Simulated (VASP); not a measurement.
# CuI2 (P-3m1) in VASP: relaxation of cell and atoms with PBE

Aim: the relaxation of cell and atoms of CuI2 with PBE.

Everything below comes from runs of VASP 6.6.1. Logs are shortened: lines on timing, memory, paths and dates and some standing lists are left out, and cuts for length are marked.

## 1. The cell of the first run

Symmetry: P-3m1, No. 164, trigonal system. The conventional cell has a = 3.920 Å, b = 3.920 Å, c = 7.494 Å, α = 90.00°, β = 90.00°, γ = 120.00°. Cu (site symmetry -3m) has 6 I at 2.77 Å within 3.7 Å. I (site symmetry 3m) has 3 Cu at 2.77 Å within 3.7 Å.

## 2. Relaxation of cell and atoms, PBE

Input file INCAR:

```
SYSTEM = CuI2
PREC = Accurate
ENCUT = 600
EDIFF = 1E-6
ISMEAR = 0
SIGMA = 0.1
LREAL = .FALSE.
LASPH = .TRUE.
NELM = 60
ALGO = Normal
ISIF = 3
LWAVE = .FALSE.
LCHARG = .FALSE.
GGA = PE
IBRION = 2
NSW = 80
EDIFFG = -0.01
```

Input file KPOINTS:

```
regular mesh
0
G
  12 12 6
  0 0 0
```

Input file POSCAR:

```
CuI2
1.0
    3.9197178324      0.0000000000      0.0000000000
   -1.9598589162      3.3945752185      0.0000000000
    0.0000000000      0.0000000000      7.4939275740
Cu I
1 2
Direct
    0.0000000000      0.0000000000      0.0000000000
    0.3333333333      0.6666666667      0.2137755170
    0.6666666667      0.3333333333      0.7862244830
```

Potentials or basis: VASP PAW PBE potentials, release 64 (Cu, I).

The run is started by

```sh
$ cat potpaw_PBE.64/Cu/POTCAR potpaw_PBE.64/I/POTCAR > POTCAR
$ mpirun -np 1 vasp_std > vasp.out
```

OUTCAR:

```text
SYSTEM = CuI2
   PREC = Accurate
   ENCUT = 600
   EDIFF = 1E-6
   ISMEAR = 0
   LREAL = .FALSE.
   LASPH = .TRUE.
   NELM = 60
   ISIF = 3
   GGA = PE
   IBRION = 2
   NSW = 80
   EDIFFG = -0.01

 ion  position               nearest neighbor table
   1  0.000  0.000  0.000-   2 2.77   3 2.77   2 2.77   3 2.77   3 2.77   2 2.77
   2  0.333  0.667  0.214-   1 2.77   1 2.77   1 2.77
   3  0.667  0.333  0.786-   1 2.77   1 2.77   1 2.77

  LATTYP: Found a hexagonal cell.
 ALAT       =     3.9197178324
 C/A-ratio  =     1.9118538360

  Lattice vectors:

 A1 = (   3.9197178324,   0.0000000000,   0.0000000000)
 A2 = (  -1.9598589162,   3.3945752185,   0.0000000000)
 A3 = (   0.0000000000,   0.0000000000,   7.4939275740)

Analysis of symmetry for initial positions (statically):
=====================================================================
 Subroutine PRICEL returns:
 Original cell was already a primitive cell.

 Routine SETGRP: Setting up the symmetry group for a
 hexagonal supercell.

 Subroutine GETGRP returns: Found 12 space group operations
 (whereof 12 operations were pure point group operations)
 out of a pool of 24 trial point group operations.

The static configuration has the point symmetry D_3d.

Analysis of symmetry for dynamics (positions and initial velocities):
=====================================================================
 Subroutine PRICEL returns:
 Original cell was already a primitive cell.

 Routine SETGRP: Setting up the symmetry group for a
 hexagonal supercell.

 Subroutine GETGRP returns: Found 12 space group operations
 (whereof 12 operations were pure point group operations)
 out of a pool of 24 trial point group operations.

The dynamic configuration has the point symmetry D_3d.

 Subroutine INISYM returns: Found 12 space group operations
 (whereof 12 operations are pure point group operations),
 and found     1 'primitive' translations

----------------------------------------------------------------------------------------

                                     Primitive cell

  volume of cell :      99.7125

  direct lattice vectors                    reciprocal lattice vectors
     3.919717832  0.000000000  0.000000000     0.255120405  0.147293834  0.000000000
    -1.959858916  3.394575218  0.000000000     0.000000000  0.294587669  0.000000000
     0.000000000  0.000000000  7.493927574     0.000000000  0.000000000  0.133441375

  length of vectors
     3.919717832  3.919717832  7.493927574     0.294587669  0.294587669  0.133441375

  position of ions in fractional coordinates (direct lattice)
     0.000000000  0.000000000  0.000000000
     0.333333333  0.666666667  0.213775517
     0.666666667  0.333333333  0.786224483

  ion indices of the primitive-cell ions
   primitive index   ion index
                 1           1
                 2           2
                 3           3

----------------------------------------------------------------------------------------

 KPOINTS: regular mesh

Automatic generation of k-mesh.
 Grid dimensions read from file:
 generate k-points for:   12   12    6

 Generating k-lattice:

  Cartesian coordinates                     Fractional coordinates (reciprocal lattice)
     0.021260034  0.012274486  0.000000000     0.083333333 -0.000000000  0.000000000
     0.000000000  0.024548972  0.000000000     0.000000000  0.083333333  0.000000000
     0.000000000  0.000000000  0.022240229     0.000000000  0.000000000  0.166666667

  Length of vectors
     0.024548972  0.024548972  0.022240229

  Shift w.r.t. Gamma in fractional coordinates (k-lattice)
     0.000000000  0.000000000  0.000000000

 Subroutine IBZKPT returns following result:
 ===========================================

 Found    100 irreducible k-points:

 Following reciprocal coordinates:
            Coordinates               Weight
  0.000000  0.000000  0.000000      1.000000
  0.083333 -0.000000  0.000000      6.000000
  0.166667 -0.000000  0.000000      6.000000
  0.250000 -0.000000  0.000000      6.000000
  0.333333 -0.000000  0.000000      6.000000
  0.416667 -0.000000  0.000000      6.000000
[... 16 lines left out ...]
  0.166667 -0.000000  0.166667      6.000000
  0.000000  0.166667  0.166667      6.000000
 [... further k-points ...]
   k-points           NKPTS =    100   k-points in BZ     NKDIM =    100   number of bands    NBANDS=     16
   number of dos      NEDOS =    301   number of ions     NIONS =      3
   total plane-waves  NPLWV =  61440
   dimension x,y,z NGX =    32 NGY =   32 NGZ =   60
   dimension x,y,z NGXF=    64 NGYF=   64 NGZF=  120
   ions per type =               1   2
   NGX,Y,Z   is equivalent  to a cutoff of  13.57, 13.57, 13.31 a.u.
   NGXF,Y,Z  is equivalent  to a cutoff of  27.14, 27.14, 26.62 a.u.
 SYSTEM =  CuI2
   PREC   = accura    normal or accurate (medium, high low for compatibility)
   ISTART =      0    job   : 0-new  1-cont  2-samecut
   ICHARG =      2    charge: 1-file 2-atom 10-const
   ISPIN  =      1    spin polarized calculation?
   LNONCOLLINEAR =      F non collinear calculations
   LSORBIT =      F    spin-orbit coupling
   LASPH  =      T    aspherical Exc in radial PAW
   ENCUT  =  600.0 eV  44.10 Ry    6.64 a.u.   7.83  7.83 14.97*2*pi/ulx,y,z
   NELM   =     60;   NELMIN=  2; NELMDL= -5     # of ELM steps
   EDIFF  = 0.1E-05   stopping-criterion for ELM
   LREAL  =      F    real-space projection
   EDIFFG = -.1E-01   stopping-criterion for IOM
   NSW    =     80    number of steps for IOM
   IBRION =      2    ionic relax: 0-MD 1-quasi-New 2-CG
   NFREE  =      1    steps in history (QN), initial steepest desc. (CG)
   ISIF   =      3    stress and relaxation
   ISYM   =      2    0-nonsym 1-usesym 2-fastsym
   POTIM  = 0.5000    time-step for ionic-motion
   TEBEG  =    0.0;   TEEND  =   0.0 temperature during run
   PSTRESS=    0.0 pullay stress
   NELECT =      25.0000    total number of electrons
   NUPDOWN=      -1.0000    fix difference up-down
   EMIN   =  10.00;   EMAX   =-10.00  energy-range for DOS
   EFERMI =   0.00;   METHOD = LEGACY
   ISMEAR =     0;   SIGMA  =   0.10  broadening in eV -4-tet -1-fermi 0-gaus
   EFERMI_NEDOS =   21; number of points for ismear=-14 and -15
   IALGO  =     38    algorithm
   IMIX   =      4    mixing-type and parameters
     AMIX     =   0.40;   BMIX     =  1.00
     AMIX_MAG =   1.60;   BMIX_MAG =  1.00
  volume/ion in A,a.u.               =      33.24       224.30
  Fermi-wavevector in a.u.,A,eV,Ry     =   1.032298  1.950760 14.498890  1.065638
  Thomas-Fermi vector in A             =   2.166488
   LORBIT       =      0    0 simple, 1 ext, 2 COOP (PROOUT), +10 PAW based schemes
   GGA     = PE    functional components
   LHFCALC =     F    Hartree Fock is set to
   AEXX    =    0.0000 exact exchange contribution
   IVDW    =     0    specifies the selected vdW correction
   LEPSILON=     F    determine dielectric tensor
   LRPA    =     F    only Hartree local field effects (RPA)
 conjugate gradient relaxation of ions
 non-spin polarized calculation
 Gauss-broadening in eV      SIGMA  =   0.10
  energy-cutoff  :      600.00
  volume of cell :       99.71
 maximum number of plane-waves:      3351
   NGX = 15   NGY = 15   NGZ = 29

--------------------------------------- Ionic step        1  -------------------------------------------

 number of electron      25.0000000 magnetization

 Free energy of the ion-electron system (eV)
  ---------------------------------------------------
  ext. energy  EPLUGINS =         0.00000000
  ---------------------------------------------------
  free energy    TOTEN  =        -6.89557389 eV

  energy without entropy =       -6.87124418  energy(sigma->0) =       -6.88340903

------------------------ aborting loop because EDIFF is reached ----------------------------------------

  FORCE on cell =-STRESS in cart. coord.  units (eV):
  Direction    XX          YY          ZZ          XY          YZ          ZX
  --------------------------------------------------------------------------------------
  -------------------------------------------------------------------------------------
  Total        0.2846403      0.2846403      0.2935600     -0.0000000      0.0000000      0.0000000
  in kB        4.5735900      4.5735900      4.7169117     -0.0000000      0.0000000      0.0000000
  external PRESSURE =       4.6213639 kB  Pullay stress =       0.0000000 kB

 VOLUME and BASIS-vectors are now :
 -----------------------------------------------------------------------------
  energy-cutoff  :      600.00
  volume of cell :       99.71
      direct lattice vectors                 reciprocal lattice vectors
     3.919717832  0.000000000  0.000000000     0.255120405  0.147293834  0.000000000
    -1.959858916  3.394575218  0.000000000     0.000000000  0.294587669  0.000000000
     0.000000000  0.000000000  7.493927574     0.000000000  0.000000000  0.133441375
[... 112 lines left out ...]
 POSITION                                       TOTAL-FORCE (eV/Angst)
 -----------------------------------------------------------------------------------
      3.93109      0.00000      0.00000        -0.000000      0.000000      0.000000
     -0.00000      2.26961      1.60827         0.000000      0.000000     -0.010009
      1.96554      1.13481      5.90808        -0.000000     -0.000000      0.010009
 -----------------------------------------------------------------------------------
    total drift:                                0.000000     -0.000000     -0.000000

  FREE ENERGIE OF THE ION-ELECTRON SYSTEM (eV)
  ---------------------------------------------------
  free  energy   TOTEN  =        -6.8964645698 eV

  energy  without entropy=       -6.8717030218  energy(sigma->0) =       -6.88408380

--------------------------------------- Ionic step        5  -------------------------------------------

 number of electron      24.9999999 magnetization

 Free energy of the ion-electron system (eV)
  ---------------------------------------------------
  ext. energy  EPLUGINS =         0.00000000
  ---------------------------------------------------
  free energy    TOTEN  =        -6.89646457 eV

  energy without entropy =       -6.87170832  energy(sigma->0) =       -6.88408645

 E-fermi :   3.0308     XC(G=0):  -8.3881

 val. band max:        3.0198123164   @ k =   0.3333   0.0833   0.1667
 cond. band min:       3.0313913271   @ k =  -0.0833   0.3333   0.3333
 fundamental gap:      0.0115790106
 Fermi energy:         3.0307782455

 k-point     1 :       0.0000    0.0000    0.0000
  band No.  band energies     occupation
      1     -10.0705      2.00000
      2      -9.3318      2.00000
      3      -1.4197      2.00000
      4       0.2564      2.00000
      5       0.2564      2.00000
      6       1.0507      2.00000
[... 8 lines left out ...]
     15       7.9041      0.00000
     16       9.7164      0.00000
[... 419 lines left out ...]
 k-point    24 :       0.0000    0.1667    0.1667
  band No.  band energies     occupation
      1      -9.8721      2.00000
      2      -9.2302      2.00000
      3      -1.1466      2.00000
      4      -0.0272      2.00000
      5       0.2755      2.00000
      6       0.6915      2.00000
[... 8 lines left out ...]
     15       8.4810      0.00000
     16       9.4384      0.00000

 [... further k-points ...]

------------------------ aborting loop because EDIFF is reached ----------------------------------------

  FORCE on cell =-STRESS in cart. coord.  units (eV):
  Direction    XX          YY          ZZ          XY          YZ          ZX
  --------------------------------------------------------------------------------------
  -------------------------------------------------------------------------------------
  Total       -0.0006661     -0.0006661     -0.0026896      0.0000000      0.0000000      0.0000000
  in kB       -0.0106107     -0.0106107     -0.0428458      0.0000000      0.0000000      0.0000000
  external PRESSURE =      -0.0213557 kB  Pullay stress =       0.0000000 kB

 VOLUME and BASIS-vectors are now :
 -----------------------------------------------------------------------------
  energy-cutoff  :      600.00
  volume of cell :      100.57
      direct lattice vectors                 reciprocal lattice vectors
     3.930860924  0.000000000  0.000000000     0.254397197  0.146876290  0.000000000
    -1.965430462  3.404225419 -0.000000000     0.000000000  0.293752580  0.000000000
    -0.000000000  0.000000000  7.515899134    -0.000000000  0.000000000  0.133051280

 POSITION                                       TOTAL-FORCE (eV/Angst)
 -----------------------------------------------------------------------------------
     -0.00000      0.00000      7.51590        -0.000000      0.000000      0.000000
     -0.00000      2.26948      1.60814         0.000000      0.000000     -0.008549
      1.96543      1.13474      5.90776        -0.000000      0.000000      0.008549
 -----------------------------------------------------------------------------------
    total drift:                               -0.000000     -0.000000     -0.000000

  FREE ENERGIE OF THE ION-ELECTRON SYSTEM (eV)
  ---------------------------------------------------
  free  energy   TOTEN  =        -6.8964645714 eV

  energy  without entropy=       -6.8717083187  energy(sigma->0) =       -6.88408645

 reached required accuracy - stopping structural energy minimisation
```

Wall time 15 min (1 thread of Intel Xeon 8259CL, shared host); peak memory 0.4 GiB.

What came out:

| Item | Value |
| --- | --- |
| Free energy | -6.8965 eV |
| Relaxed volume | 33.52 Å³/atom |
| Relaxed cell | a = 3.931 Å, b = 3.931 Å, c = 7.516 Å, α = 90.00°, β = 90.00°, γ = 120.00° |
| Space group after relaxing (to 0.1 Å) | P-3m1 (No. 164) |
| Energy gained by relaxing | 0.3 meV/atom |
| Ionic steps | 5 |
| Pressure after relaxing | 0.0 GPa |
| Largest force after relaxing | 0.009 eV/Å |
| Band gap on the k mesh | zero (an odd number of electrons rules out a gap without spin polarisation) |

Forces on the atoms (eV/Å):
```
Cu   0.000  0.000  0.000
I    0.000  0.000 -0.009
I    0.000  0.000  0.009
```

Step by step:
```tsv
step	energy change (eV)	largest force (eV/Å)	pressure (GPa)	volume (Å³)
1	0.0000	0.0474	0.46	99.71
2	-0.0006	0.0415	-0.17	101.10
3	-0.0009	0.0015	0.05	100.47
4	-0.0009	0.0100	0.00	100.59
5	-0.0009	0.0085	0.00	100.57
```

Final structure:
```cif
data_structure
_symmetry_space_group_name_H-M 'P 1'
_symmetry_Int_Tables_number 1
_cell_length_a 3.9309
_cell_length_b 3.9309
_cell_length_c 7.5159
_cell_angle_alpha 90.000
_cell_angle_beta 90.000
_cell_angle_gamma 120.000
_cell_volume 100.57
loop_
_atom_site_label
_atom_site_type_symbol
_atom_site_fract_x
_atom_site_fract_y
_atom_site_fract_z
_atom_site_occupancy
Cu1 Cu 0.00000 0.00000 0.00000 1
I1 I 0.33333 0.66667 0.21397 1
I2 I 0.66667 0.33333 0.78603 1
```

Levels at points of the mesh, in eV from the Fermi level:
| k point | band 9 | band 10 | band 11 | band 12 | band 13 | band 14 | band 15 | band 16 |
| --- | --- | --- | --- | --- | --- | --- | --- | --- |
| (0.00, 0.00, 0.00) | -1.02 | -0.39 | -0.39 | 0.37 | 0.37 | 3.48 | 4.87 | 6.69 |
| (0.50, 0.00, 0.00) | -1.84 | -1.83 | -1.75 | -0.19 | 0.12 | 2.95 | 5.14 | 5.86 |
| (0.00, 0.00, 0.50) | -1.76 | -0.42 | -0.42 | 0.40 | 0.40 | 4.54 | 4.90 | 6.63 |
| (0.50, 0.00, 0.50) | -1.84 | -1.79 | -1.75 | -0.12 | 0.05 | 2.78 | 5.04 | 5.63 |

Caveat: spin-orbit coupling is left out, which moves the levels of the heavy elements; this functional lacks dispersion, which binds layers or chains, so the pressure and a relaxed spacing across them are unreliable; an odd number of electrons without spin polarisation forces a metal; a magnetic or distorted state may lie lower.
